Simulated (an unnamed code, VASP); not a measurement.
## One calculation of Al3BiO3, two programs

```
CELL_PARAMETERS angstrom
4.56773 0.00000 0.00000
-2.28387 3.95577 0.00000
0.00000 0.00000 10.73119
ATOMIC_POSITIONS crystal
Al 0.00000 0.00000 0.76317
Al 0.00000 0.00000 0.23683
Al 0.00000 0.00000 0.00000
Bi 0.00000 0.00000 0.50000
O 0.50000 0.00000 0.50000
O 0.00000 0.50000 0.50000
O 0.50000 0.50000 0.50000
```

Alike in both runs: functional PBE; k mesh 3 × 3 × 2; occupations gaussian, width 0.15 eV; no spin polarisation.

The unnamed code relaxed the structure, and its values are those at the end. VASP's run is a single point on that final structure, the one shown.

```csv
,VASP,unnamed code
version,VASP 6.6.1,unnamed code
potentials or method,"VASP PAW PBE potentials, release 64 (Al, Bi_d, O)","scalar-relativistic, plane waves, PAW"
plane-wave cutoff (eV),600,420
valence electrons in the cell,42,42
```

The unnamed code gave:

* gap on the k mesh at the Fermi level (eV): none
* pressure (GPa): 0.1
* rms of the force components (eV/Å): 0.011

Estimate VASP's values.

gap on the k mesh at the Fermi level (eV): none; pressure (GPa): 0.1; rms of the force components (eV/Å): 0.010.

A gap of «none» marks a metal or a gap that the smearing closes. The functional is the same, so the differences come from potentials, cutoffs and numerics.

The k mesh is coarse, so the values compare programs but aren't converged. Spin-orbit coupling is off throughout.

Run times:

- unnamed code: 15 s of wall time on 1 thread of an Intel Xeon 6975P-C (Granite Rapids), started by `dft run input.yaml --threads 1 --pin off --max-ram 2560MiB --backend cpu --events-out ev --progress --plain --runs-dir out`.

Each run was timed once on a host shared with other jobs, which can slow it. The unnamed code's time covers its whole relaxation, of 10 steps. The unnamed code was a development build. These times show the scale of the cost.
